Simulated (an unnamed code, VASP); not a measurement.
One calculation of MoF2, two programs

```
CELL_PARAMETERS angstrom
1.35770 0.78387 5.25682
-1.35770 0.78387 5.25682
0.00000 -1.56774 5.25682
ATOMIC_POSITIONS crystal
Mo 0.00000 0.00000 0.00000
F 0.74840 0.74840 0.74840
F 0.58490 0.58490 0.58490
```

Alike in both runs: task relaxation of cell and atoms; functional PBE; k mesh 6 × 6 × 6; occupations gaussian, width 0.1 eV; collinear spin.

```csv
,VASP,unnamed code
version,VASP 6.6.1,unnamed code
potentials or method,"VASP PAW PBE potentials, release 64 (Mo_sv, F), cutoff 600 eV","scalar-relativistic, plane waves, PAW"
valence electrons in the cell,28,28
```

```csv
,VASP,unnamed code,unnamed code less VASP
"gap on the k mesh at the Fermi level, each at its own relaxed structure (eV)",none,none,-
net moment per atom (μB),0.30,0.30,0.000
size of the moment on the site where the two differ most (μB),0.67,0.51,-0.156
relaxed volume (Å³/atom),12.95,13.43,+0.484
relaxed length of the cell vector where the two differ most in proportion (Å),6.051,6.269,+0.2179
```

Site moments also hang on the region over which each program counts them. A gap of «none» marks a metal or a gap that the smearing closes.

The k mesh is coarse, so the values compare programs but aren't converged. Noted on VASP's run: the volume moved by over 15 %.

How long it took:

|  | VASP | unnamed code |
| --- | --- | --- |
| wall time | not given | 34 s |
| run on | 1 core | 1 thread |
| processor | virtual AMD Turin | Intel Xeon 6975P-C (Granite Rapids) |
| launch command | `mpirun -np 1 vasp_std > vasp.out` | `dft run input.yaml --threads 1 --pin off --max-ram 2560MiB --backend cpu --events-out ev --progress --plain --runs-dir out` |

Each time is that of a single run on a shared host, so it is rough. The unnamed code's time covers its whole relaxation, of 12 steps. The unnamed code was a development build.
